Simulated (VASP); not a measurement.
# NaF (Fm-3m) in VASP: vibrations by perturbation theory with PBEsol

Aim: the vibrations by perturbation theory of NaF with PBEsol.

All numbers are computed with VASP 6.6.1; they aren't measurements. Logs are shortened: lines on timing, memory, paths and dates and some standing lists are left out, and cuts for length are marked.

## Step 1: The cell of the first run

It takes space group Fm-3m (No. 225, cubic). Conventional cell: a = 4.660 Å, b = 4.660 Å, c = 4.660 Å, α = 90.00°, β = 90.00°, γ = 90.00°. Within 3.1 Å of Na (site symmetry m-3m) lie 6 F at 2.33 Å. F (site symmetry m-3m) has 6 Na at 2.33 Å within 3.1 Å.

## Step 2: Vibrations by perturbation theory, PBEsol (12.65 Å³/atom)

File INCAR:

```
PREC = Accurate ; ENCUT = 600
EDIFF = 1E-8 ; ISMEAR = 0
SIGMA = 0.01 ; LREAL = F
LASPH = T ; NELM = 120
ALGO = Normal ; ISIF = 2
LWAVE = F ; LCHARG = F
GGA = PS ; IBRION = 8
NSW = 1 ; LEPSILON = T
GGA_COMPAT = F
```

File KPOINTS:

```
Automatic mesh
0
Gamma
  8 8 8
```

File POSCAR:

```
NaF
1.0
    0.0000000000      2.3299196336      2.3299196336
    2.3299196336      0.0000000000      2.3299196336
    2.3299196336      2.3299196336      0.0000000000
Na F
1 1
Direct
    0.0000000000      0.0000000000      0.0000000000
    0.5000000000      0.5000000000      0.5000000000
```

Potentials or basis: VASP PAW PBE potentials, release 64 (Na_pv, F).

The run is started by

```console
$ cat potpaw_PBE.64/Na_pv/POTCAR potpaw_PBE.64/F/POTCAR > POTCAR
$ mpirun -np 1 vasp_std > vasp.out
```

OUTCAR:

```text
PREC = Accurate
   ENCUT = 600
   EDIFF = 1E-8
   ISMEAR = 0
   LREAL = F
   LASPH = T
   NELM = 120
   ISIF = 2
   GGA = PS
   IBRION = 8
   NSW = 1
   LEPSILON = T

 ion  position               nearest neighbor table
   1  0.000  0.000  0.000-   2 2.33   2 2.33   2 2.33   2 2.33   2 2.33   2 2.33
   2  0.500  0.500  0.500-   1 2.33   1 2.33   1 2.33   1 2.33   1 2.33   1 2.33

  LATTYP: Found a face centered cubic cell.
 ALAT       =     4.6598392672

  Lattice vectors:

 A1 = (   0.0000000000,   2.3299196336,   2.3299196336)
 A2 = (   2.3299196336,   0.0000000000,   2.3299196336)
 A3 = (   2.3299196336,   2.3299196336,   0.0000000000)

Analysis of symmetry for initial positions (statically):
=====================================================================
 Subroutine PRICEL returns:
 Original cell was already a primitive cell.

 Routine SETGRP: Setting up the symmetry group for a
 face centered cubic supercell.

 Subroutine GETGRP returns: Found 48 space group operations
 (whereof 48 operations were pure point group operations)
 out of a pool of 48 trial point group operations.

The static configuration has the point symmetry O_h .

Analysis of symmetry for dynamics (positions and initial velocities):
=====================================================================
 Subroutine PRICEL returns:
 Original cell was already a primitive cell.

 Routine SETGRP: Setting up the symmetry group for a
 face centered cubic supercell.

 Subroutine GETGRP returns: Found 48 space group operations
 (whereof 48 operations were pure point group operations)
 out of a pool of 48 trial point group operations.

The dynamic configuration has the point symmetry O_h .

 Subroutine INISYM returns: Found 48 space group operations
 (whereof 48 operations are pure point group operations),
 and found     1 'primitive' translations

----------------------------------------------------------------------------------------

                                     Primitive cell

  volume of cell :      25.2961

  direct lattice vectors                    reciprocal lattice vectors
     0.000000000  2.329919634  2.329919634    -0.214599677  0.214599677  0.214599677
     2.329919634  0.000000000  2.329919634     0.214599677 -0.214599677  0.214599677
     2.329919634  2.329919634  0.000000000     0.214599677  0.214599677 -0.214599677

  length of vectors
     3.295003945  3.295003945  3.295003945     0.371697543  0.371697543  0.371697543

  position of ions in fractional coordinates (direct lattice)
     0.000000000  0.000000000  0.000000000
     0.500000000  0.500000000  0.500000000

  ion indices of the primitive-cell ions
   primitive index   ion index
                 1           1
                 2           2

----------------------------------------------------------------------------------------

 KPOINTS: Automatic mesh

Automatic generation of k-mesh.
 Grid dimensions read from file:
 generate k-points for:    8    8    8

 Generating k-lattice:

  Cartesian coordinates                     Fractional coordinates (reciprocal lattice)
    -0.026824960  0.026824960  0.026824960     0.125000000  0.000000000  0.000000000
[... 486 lines left out ...]
  ---------------------------------------------------
  free energy    TOTEN  =        -0.06768356 eV

  energy without entropy =       -0.06768356

------------------------ aborting loop because EDIFF is reached ----------------------------------------

--------------------------------------- Ionic step        2  -------------------------------------------

------------------------ aborting loop because EDIFF is reached ----------------------------------------

--------------------------------------- Ionic step        3  -------------------------------------------

------------------------ aborting loop because EDIFF is reached ----------------------------------------

 PIEZOELECTRIC TENSOR FIELD DIRECTION 3  (e Angst)
 -----------------------------------------------------------------------------
    -0.00009  0.00000  0.00000           ( -0.00000  0.00000  0.00000)
     0.00000 -0.00009  0.00000           (  0.00000 -0.00000  0.00000)
     0.00000 -0.00000 -0.00003           (  0.00000  0.00000 -0.00001)

 PIEZOELECTRIC TENSOR FIELD DIRECTION 3  (C/m^2)
 -----------------------------------------------------------------------------
    -0.00006  0.00000  0.00000
     0.00000 -0.00006  0.00000
     0.00000 -0.00000 -0.00002

--------------------------------------- Ionic step        4  -------------------------------------------

------------------------ aborting loop because EDIFF is reached ----------------------------------------

[... ionic steps 5 to 6 ...]

--------------------------------------- Ionic step        7  -------------------------------------------

 Free energy of the ion-electron system (eV)
  ---------------------------------------------------
  ---------------------------------------------------
  free energy    TOTEN  =        -0.52788681 eV

  energy without entropy =       -0.52788681

------------------------ aborting loop because EDIFF is reached ----------------------------------------

 INTERNAL STRAIN TENSOR  FOR ION    2  DIRECTION 1   (eV/Angst):
 -----------------------------------------------------------------------------
     0.07217  0.00000  0.00000
    -0.00000 -0.01183  0.00000
    -0.00000  0.00000 -0.01183

 MACROSCOPIC STATIC DIELECTRIC TENSOR (including local field effects in DFT)
 ------------------------------------------------------
           1.878519     0.000000     0.000000
           0.000000     1.878519    -0.000000
           0.000000     0.000000     1.878519
 ------------------------------------------------------

 PIEZOELECTRIC TENSOR (including local field effects)  for field in x, y, z        (e  Angst)
          XX          YY          ZZ          XY          YZ          ZX
  --------------------------------------------------------------------------------
  x     0.00000     0.00000     0.00000     0.00000     0.00000     0.00000
  y     0.00000     0.00000     0.00000     0.00000     0.00000     0.00000
  z     0.00000     0.00000     0.00000     0.00000     0.00000     0.00000

 PIEZOELECTRIC TENSOR (including local field effects)  for field in x, y, z        (C/m^2)
          XX          YY          ZZ          XY          YZ          ZX
  --------------------------------------------------------------------------------
  x     0.00000     0.00000     0.00000     0.00000     0.00000     0.00000
  y     0.00000     0.00000     0.00000     0.00000     0.00000     0.00000
  z     0.00000     0.00000     0.00000     0.00000     0.00000     0.00000

 BORN EFFECTIVE CHARGES (including local field effects) (in |e|, cummulative output)
 ---------------------------------------------------------------------------------
 ion    1
    1     1.01047     0.00000     0.00000
    2     0.00000     1.01047     0.00000
    3     0.00000     0.00000     1.01047
 ion    2
    1    -1.01047     0.00000     0.00000
    2     0.00000    -1.01047     0.00000
    3     0.00000     0.00000    -1.01047

 INTERNAL STRAIN TENSOR FOR ION    2 for displacements in x,y,z  (eV/Angst):
          X           Y           Z          XY          YZ          ZX
  --------------------------------------------------------------------------------
  x     0.00000     0.00000     0.00000     0.00000     0.00000     0.00000
  y     0.00000     0.00000     0.00000     0.00000     0.00000     0.00000
  z     0.00000     0.00000     0.00000     0.00000     0.00000     0.00000

 SECOND DERIVATIVES (NOT SYMMETRIZED)
 ------------------------------------
               1X          1Y          1Z          2X          2Y          2Z
  1X    -2.089848    0.000000    0.000000    2.089848    0.000000    0.000000
  1Y     0.000000   -2.089848    0.000000    0.000000    2.089848    0.000000
  1Z     0.000000    0.000000   -2.089848    0.000000    0.000000    2.089848
  2X     2.076976    0.000000    0.000000   -2.076976    0.000000    0.000000
  2Y     0.000000    2.076976    0.000000    0.000000   -2.076976    0.000000
  2Z     0.000000    0.000000    2.076976    0.000000    0.000000   -2.076976

 Eigenvectors and eigenvalues of the dynamical matrix
 ----------------------------------------------------

   1 f  =    6.995427 THz    43.953563 2PiTHz  233.342321 cm-1    28.930748 meV
             X         Y         Z           dx          dy          dz
      0.000000  0.000000  0.000000     0.000000    0.673791    0.000000
      2.329920  2.329920  2.329920     0.000000   -0.738922    0.000000
[... 21 lines left out ...]
   6 f/i=    0.010759 THz     0.067602 2PiTHz    0.358891 cm-1     0.044497 meV
             X         Y         Z           dx          dy          dz
      0.000000  0.000000  0.000000     0.000000    0.000000    0.738922
      2.329920  2.329920  2.329920     0.000000    0.000000    0.673791

--------------------------------------------------------------------------------------------------------

 MACROSCOPIC STATIC DIELECTRIC TENSOR IONIC CONTRIBUTION
 ------------------------------------------------------
           3.505755     0.000000    -0.000000
           0.000000     3.505755    -0.000000
          -0.000000    -0.000000     3.505755
 ------------------------------------------------------

 ELASTIC MODULI CONTR FROM IONIC RELAXATION (kBar)
 Direction    XX          YY          ZZ          XY          YZ          ZX
 --------------------------------------------------------------------------------
 XX           0.0000      0.0000      0.0000      0.0000      0.0000      0.0000
 YY           0.0000      0.0000      0.0000      0.0000      0.0000      0.0000
 ZZ           0.0000      0.0000      0.0000      0.0000      0.0000      0.0000
 XY           0.0000      0.0000      0.0000      0.0000      0.0000      0.0000
 YZ           0.0000      0.0000      0.0000      0.0000      0.0000      0.0000
 ZX           0.0000      0.0000      0.0000      0.0000      0.0000      0.0000
 --------------------------------------------------------------------------------

 PIEZOELECTRIC TENSOR IONIC CONTR  for field in x, y, z        (C/m^2)
          XX          YY          ZZ          XY          YZ          ZX
  --------------------------------------------------------------------------------
  x     0.00000     0.00000     0.00000     0.00000     0.00000     0.00000
  y     0.00000     0.00000     0.00000     0.00000     0.00000     0.00000
  z     0.00000     0.00000     0.00000     0.00000     0.00000     0.00000
```

Run time: 3.8 min. Hardware: 1 thread of AMD EPYC (Zen 4), shared host; peak memory 0.17 GiB.

Results:

| Property | Result |
| --- | --- |
| Electronic dielectric tensor (diagonal) | 1.88 |
| Born charges (mean of the diagonal) | Na +1.01; F -1.01 e |
| Highest phonon frequency at Γ, LO-TO splitting left out | 233 cm⁻¹ |

Phonon frequencies in cm⁻¹ (negative: imaginary):
```tsv
q point	frequencies
(0.000, 0.000, 0.000)	0 0 0 233 233 233
```

Electronic dielectric tensor:
```
1.88 0.00 0.00
0.00 1.88 0.00
0.00 0.00 1.88
```

Born effective charge tensors (e):
atom 1, Na
```
1.01 0.00 0.00
0.00 1.01 0.00
0.00 0.00 1.01
```
atom 2, F
```
-1.01  0.00  0.00
 0.00 -1.01  0.00
 0.00  0.00 -1.01
```

Caveat: the cell stands under pressure or tension, which shifts response properties; the PAW data sets were made with another functional, which shifts forces and pressure a little.
